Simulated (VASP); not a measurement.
Mg: elastic constants with BLYP

Crystal: Mg.

```
CELL_PARAMETERS angstrom
0.00000 2.24426 2.24426
2.24426 0.00000 2.24426
2.24426 2.24426 0.00000
ATOMIC_POSITIONS crystal
Mg 0.00000 0.00000 0.00000
```

This isn't the form of Mg at room conditions, which is hcp.

```json
{"Program": "VASP 6.6.1", "Task": "elastic constants", "Functional": "BLYP", "Potentials or basis": "VASP PAW PBE potentials, release 64 (Mg)", "Cutoff": "600 eV", "k mesh": "9 × 9 × 9", "Occupations": "fermi-dirac, width 0.1 eV", "Spin": "no spin polarisation", "Dipole correction": "no", "Ions in elastic constants": "relaxed", "Further INCAR settings": "ALGO = Normal; EDIFF = 1e-08; NBANDS = 7; IBRION = 6; POTIM = 0.015; NSW = 1; ISIF = 3"}
```

- Elastic constants C11, C12, C44: 47, 32, 23 GPa
- Voigt bulk modulus: 37 GPa

Elastic tensor in Voigt notation (GPa, in the Cartesian axes of the cell as first typed):
```
47 32 32  0  0  0
32 47 32  0  0  0
32 32 47  0  0  0
 0  0  0 23  0  0
 0  0  0  0 23  0
 0  0  0  0  0 23
```

Clamped-ion elastic tensor (GPa):
```
47 32 32  0  0  0
32 47 32  0  0  0
32 32 47  0  0  0
 0  0  0 23  0  0
 0  0  0  0 23  0
 0  0  0  0  0 23
```

Run time: 5.3 min on 1 thread of Intel(R) Xeon(R) Platinum 8259CL CPU @ 2.50GHz (Skylake/Cascade Lake), with other jobs on the host, peak memory 0.22 GiB.

Note on the elastic constants: the cell is under a pressure of 1.5 GPa, the mean of the first three numbers on the first "in kB" line of OUTCAR. By the convention of its IBRION = 6 tables, VASP leaves the pressure out of the nine constants of the upper-left block (C11, C12, …, C33). The slopes of stress against strain, which give the moduli and decide stability, include it. So 1.5 GPa was added to those nine, and the others, such as C44, are unchanged. That makes C11 47 GPa in place of 45, and the Voigt bulk modulus 37 GPa in place of 35.

Caveat: the cell is under stress, which shifts elastic constants; the PAW data sets were made with another functional, which shifts forces and pressure a little.
